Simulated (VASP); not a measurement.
# Nb (Im-3m) in VASP: relaxation of cell and atoms with RPBE

Aim: the relaxation of cell and atoms of Nb with RPBE.

Program: VASP 6.6.1. These are calculated values, not measurements. Logs are shortened: lines on timing, memory, paths and dates and some standing lists are left out, and cuts for length are marked.

### Step 1. The cell of the first run

It takes space group Im-3m (No. 229, cubic). Conventional cell: a = 3.318 Å, b = 3.318 Å, c = 3.318 Å, α = 90.00°, β = 90.00°, γ = 90.00°. Nb (site symmetry m-3m) has 14 Nb at 2.87 to 3.32 Å within 3.8 Å.

### Step 2. Relaxation of cell and atoms, RPBE

INCAR

```
SYSTEM = Nb
PREC = Accurate ; ENCUT = 500
EDIFF = 1E-7 ; ISMEAR = 0
SIGMA = 0.1 ; LREAL = .FALSE.
LASPH = .TRUE. ; NELM = 120
ALGO = Normal ; ISIF = 3
LWAVE = .FALSE. ; LCHARG = .FALSE.
GGA = RP ; IBRION = 2
NSW = 100 ; EDIFFG = -0.002
GGA_COMPAT = .FALSE. ; NELMIN = 4
```

KPOINTS

```
regular mesh
0
G
  14 14 14
  0 0 0
```

POSCAR

```
Nb
1.0
   -1.6588161900      1.6588161900      1.6588161900
    1.6588161900     -1.6588161900      1.6588161900
    1.6588161900      1.6588161900     -1.6588161900
Nb
1
Direct
    0.0000000000      0.0000000000      0.0000000000
```

Potentials or basis: VASP PAW PBE potentials, release 64 (Nb_sv).

Command:

```
> cat potpaw_PBE.64/Nb_sv/POTCAR > POTCAR
> mpirun -np 1 vasp_std > vasp.out
```

OUTCAR:

```text
SYSTEM = Nb
   PREC = Accurate
   ENCUT = 500
   EDIFF = 1E-7
   ISMEAR = 0
   LREAL = .FALSE.
   LASPH = .TRUE.
   NELM = 120
   ISIF = 3
   GGA = RP
   IBRION = 2
   NSW = 100
   EDIFFG = -0.002
   NELMIN = 4

 ion  position               nearest neighbor table
   1  0.000  0.000  0.000-

  LATTYP: Found a body centered cubic cell.
 ALAT       =     3.3176323800

  Lattice vectors:

 A1 = (  -1.6588161900,   1.6588161900,   1.6588161900)
 A2 = (   1.6588161900,  -1.6588161900,   1.6588161900)
 A3 = (   1.6588161900,   1.6588161900,  -1.6588161900)

Analysis of symmetry for initial positions (statically):
=====================================================================
 Subroutine PRICEL returns:
 Original cell was already a primitive cell.

 Routine SETGRP: Setting up the symmetry group for a
 body centered cubic supercell.

 Subroutine GETGRP returns: Found 48 space group operations
 (whereof 48 operations were pure point group operations)
 out of a pool of 48 trial point group operations.

The static configuration has the point symmetry O_h .

Analysis of symmetry for dynamics (positions and initial velocities):
=====================================================================
 Subroutine PRICEL returns:
 Original cell was already a primitive cell.

 Routine SETGRP: Setting up the symmetry group for a
 body centered cubic supercell.

 Subroutine GETGRP returns: Found 48 space group operations
 (whereof 48 operations were pure point group operations)
 out of a pool of 48 trial point group operations.

The dynamic configuration has the point symmetry O_h .

 Subroutine INISYM returns: Found 48 space group operations
 (whereof 48 operations are pure point group operations),
 and found     1 'primitive' translations

----------------------------------------------------------------------------------------

                                     Primitive cell

  volume of cell :      18.2581

  direct lattice vectors                    reciprocal lattice vectors
    -1.658816190  1.658816190  1.658816190     0.000000000  0.301419773  0.301419773
     1.658816190 -1.658816190  1.658816190     0.301419773  0.000000000  0.301419773
     1.658816190  1.658816190 -1.658816190     0.301419773  0.301419773  0.000000000

  length of vectors
     2.873153921  2.873153921  2.873153921     0.426271931  0.426271931  0.426271931

  position of ions in fractional coordinates (direct lattice)
     0.000000000  0.000000000  0.000000000

  ion indices of the primitive-cell ions
   primitive index   ion index
                 1           1

----------------------------------------------------------------------------------------

 KPOINTS: regular mesh

Automatic generation of k-mesh.
 Grid dimensions read from file:
 generate k-points for:   14   14   14

 Generating k-lattice:

  Cartesian coordinates                     Fractional coordinates (reciprocal lattice)
     0.000000000  0.021529984  0.021529984     0.071428571  0.000000000  0.000000000
     0.021529984  0.000000000  0.021529984     0.000000000  0.071428571  0.000000000
     0.021529984  0.021529984  0.000000000     0.000000000  0.000000000  0.071428571

  Length of vectors
     0.030447995  0.030447995  0.030447995

  Shift w.r.t. Gamma in fractional coordinates (k-lattice)
     0.000000000  0.000000000  0.000000000

 Subroutine IBZKPT returns following result:
 ===========================================

 Found    104 irreducible k-points:

 Following reciprocal coordinates:
            Coordinates               Weight
  0.000000  0.000000  0.000000      1.000000
  0.071429  0.000000  0.000000     12.000000
  0.142857  0.000000  0.000000     12.000000
  0.214286  0.000000  0.000000     12.000000
  0.285714  0.000000  0.000000     12.000000
  0.357143  0.000000  0.000000     12.000000
[... 16 lines left out ...]
  0.285714  0.285714  0.000000     24.000000
  0.357143  0.285714  0.000000     24.000000
 [... further k-points ...]
   k-points           NKPTS =    104   k-points in BZ     NKDIM =    104   number of bands    NBANDS=     10
   number of dos      NEDOS =    301   number of ions     NIONS =      1
   total plane-waves  NPLWV =  13824
   dimension x,y,z NGX =    24 NGY =   24 NGZ =   24
   dimension x,y,z NGXF=    48 NGYF=   48 NGZF=   48
   ions per type =               1
   NGX,Y,Z   is equivalent  to a cutoff of  13.89, 13.89, 13.89 a.u.
   NGXF,Y,Z  is equivalent  to a cutoff of  27.77, 27.77, 27.77 a.u.
 SYSTEM =  Nb
   PREC   = accura    normal or accurate (medium, high low for compatibility)
   ISTART =      0    job   : 0-new  1-cont  2-samecut
   ICHARG =      2    charge: 1-file 2-atom 10-const
   ISPIN  =      1    spin polarized calculation?
   LNONCOLLINEAR =      F non collinear calculations
   LSORBIT =      F    spin-orbit coupling
   LASPH  =      T    aspherical Exc in radial PAW
   ENCUT  =  500.0 eV  36.75 Ry    6.06 a.u.   5.24  5.24  5.24*2*pi/ulx,y,z
   NELM   =    120;   NELMIN=  4; NELMDL= -5     # of ELM steps
   EDIFF  = 0.1E-06   stopping-criterion for ELM
   LREAL  =      F    real-space projection
   EDIFFG = -.2E-02   stopping-criterion for IOM
   NSW    =    100    number of steps for IOM
   IBRION =      2    ionic relax: 0-MD 1-quasi-New 2-CG
   NFREE  =      1    steps in history (QN), initial steepest desc. (CG)
   ISIF   =      3    stress and relaxation
   ISYM   =      2    0-nonsym 1-usesym 2-fastsym
   POTIM  = 0.5000    time-step for ionic-motion
   TEBEG  =    0.0;   TEEND  =   0.0 temperature during run
   PSTRESS=    0.0 pullay stress
   NELECT =      13.0000    total number of electrons
   NUPDOWN=      -1.0000    fix difference up-down
   EMIN   =  10.00;   EMAX   =-10.00  energy-range for DOS
   EFERMI =   0.00;   METHOD = LEGACY
   ISMEAR =     0;   SIGMA  =   0.10  broadening in eV -4-tet -1-fermi 0-gaus
   EFERMI_NEDOS =   21; number of points for ismear=-14 and -15
   IALGO  =     38    algorithm
   IMIX   =      4    mixing-type and parameters
     AMIX     =   0.40;   BMIX     =  1.00
     AMIX_MAG =   1.60;   BMIX_MAG =  1.00
  volume/ion in A,a.u.               =      18.26       123.21
  Fermi-wavevector in a.u.,A,eV,Ry     =   1.461855  2.762506 29.075930  2.137021
  Thomas-Fermi vector in A             =   2.578137
   LORBIT       =      0    0 simple, 1 ext, 2 COOP (PROOUT), +10 PAW based schemes
   GGA     = RP    functional components
   LHFCALC =     F    Hartree Fock is set to
   AEXX    =    0.0000 exact exchange contribution
   IVDW    =     0    specifies the selected vdW correction
   LEPSILON=     F    determine dielectric tensor
   LRPA    =     F    only Hartree local field effects (RPA)
 conjugate gradient relaxation of ions
 non-spin polarized calculation
 Gauss-broadening in eV      SIGMA  =   0.10
  energy-cutoff  :      500.00
  volume of cell :       18.26
 maximum number of plane-waves:       476
 NGX is ok and might be reduce to    24

--------------------------------------- Ionic step        1  -------------------------------------------

 number of electron      12.9999999 magnetization

 Free energy of the ion-electron system (eV)
  ---------------------------------------------------
  ext. energy  EPLUGINS =         0.00000000
  ---------------------------------------------------
  free energy    TOTEN  =        -9.69868993 eV

  energy without entropy =       -9.68984465  energy(sigma->0) =       -9.69426729

------------------------ aborting loop because EDIFF is reached ----------------------------------------

  FORCE on cell =-STRESS in cart. coord.  units (eV):
  Direction    XX          YY          ZZ          XY          YZ          ZX
  --------------------------------------------------------------------------------------
  -------------------------------------------------------------------------------------
  Total        0.1908011      0.1908011      0.1908011      0.0000000      0.0000000     -0.0000000
  in kB       16.7431298     16.7431298     16.7431298      0.0000000      0.0000000     -0.0000000
  external PRESSURE =      16.7431298 kB  Pullay stress =       0.0000000 kB
[... 55 lines left out ...]
  energy  without entropy=       -9.6878999389  energy(sigma->0) =       -9.69241705

--------------------------------------- Ionic step        3  -------------------------------------------

 number of electron      12.9999999 magnetization

 Free energy of the ion-electron system (eV)
  ---------------------------------------------------
  ext. energy  EPLUGINS =         0.00000000
  ---------------------------------------------------
  free energy    TOTEN  =        -9.69966189 eV

  energy without entropy =       -9.69071336  energy(sigma->0) =       -9.69518762

 E-fermi :  10.9302     XC(G=0): -12.3116

 val. band max:       10.9251527322   @ k =   0.5000   0.5000   0.1429
 cond. band min:      10.9451879762   @ k =   0.2857   0.0714   0.0000
 fundamental gap:      0.0200352440
 Fermi energy:        10.9302136673

 k-point     1 :       0.0000    0.0000    0.0000
  band No.  band energies     occupation
      1     -43.5030      2.00000
      2     -18.8511      2.00000
      3     -18.8511      2.00000
      4     -18.8511      2.00000
      5       5.0351      2.00000
      6      11.2984      0.00000
      7      11.2984      0.00000
      8      11.2984      0.00000
      9      14.1305      0.00000
     10      14.1305      0.00000
[... 287 lines left out ...]
 k-point    24 :       0.3571    0.2857    0.0000
  band No.  band energies     occupation
      1     -43.2544      2.00000
      2     -19.8127      2.00000
      3     -19.6202      2.00000
      4     -19.0072      2.00000
      5       8.7596      2.00000
      6       9.8006      2.00000
      7      10.4091      2.00000
      8      14.3291      0.00000
      9      14.7917      0.00000
     10      20.7494      0.00000

 [... further k-points ...]

------------------------ aborting loop because EDIFF is reached ----------------------------------------

  FORCE on cell =-STRESS in cart. coord.  units (eV):
  Direction    XX          YY          ZZ          XY          YZ          ZX
  --------------------------------------------------------------------------------------
  -------------------------------------------------------------------------------------
  Total       -0.0003535     -0.0003535     -0.0003535      0.0000000      0.0000000     -0.0000000
  in kB       -0.0307047     -0.0307047     -0.0307047      0.0000000      0.0000000     -0.0000000
  external PRESSURE =      -0.0307047 kB  Pullay stress =       0.0000000 kB
[... 16 lines left out ...]
  FREE ENERGIE OF THE ION-ELECTRON SYSTEM (eV)
  ---------------------------------------------------
  free  energy   TOTEN  =        -9.6996618917 eV

  energy  without entropy=       -9.6907133566  energy(sigma->0) =       -9.69518762

 reached required accuracy - stopping structural energy minimisation
```

Wall time 34 s (1 thread of Intel Xeon 8481C, shared host); peak memory 0.16 GiB.

Results:

| Quantity | Value |
| --- | --- |
| Free energy | -9.6997 eV |
| Relaxed volume | 18.45 Å³/atom |
| Relaxed cell | a = 2.883 Å, b = 2.883 Å, c = 2.883 Å, α = 109.47°, β = 109.47°, γ = 109.47° |
| Space group after relaxing (to 0.1 Å) | Im-3m (No. 229) |
| Energy gained by relaxing | 1.0 meV/atom |
| Ionic steps | 3 |
| Pressure after relaxing | 0.0 GPa |
| Band gap on the k mesh | zero (an odd number of electrons rules out a gap without spin polarisation) |

The path:
| step | energy change (eV) | largest force (eV/Å) | pressure (GPa) | volume (Å³) |
| --- | --- | --- | --- | --- |
| 1 | 0.0000 | 0.0000 | 1.67 | 18.26 |
| 2 | 0.0018 | 0.0000 | -2.69 | 18.77 |
| 3 | -0.0010 | 0.0000 | 0.00 | 18.45 |

Final structure:
```
Nb
1.0
    -1.66451    1.66451    1.66451
     1.66451   -1.66451    1.66451
     1.66451    1.66451   -1.66451
Nb
1
Direct
  0.00000 0.00000 0.00000
```

Levels at points of the mesh, in eV from the Fermi level:
```
           k point  band 3  band 4  band 5  band 6  band 7  band 8  band 9  band 10
(0.00, 0.00, 0.00)  -29.78  -29.78   -5.90    0.37    0.37    0.37    3.20     3.20
(0.50, 0.00, 0.00)  -30.18  -29.79   -3.62   -1.59    2.15    3.22    3.88     6.16
(0.50, 0.50, 0.50)  -30.64  -30.64   -3.59   -3.59    5.42    5.42    5.42     8.88
```

Caveat: the PAW data sets were made with another functional, which shifts forces and pressure a little.

The gap in the log of VASP goes by the Fermi energy; the results here count the filled bands.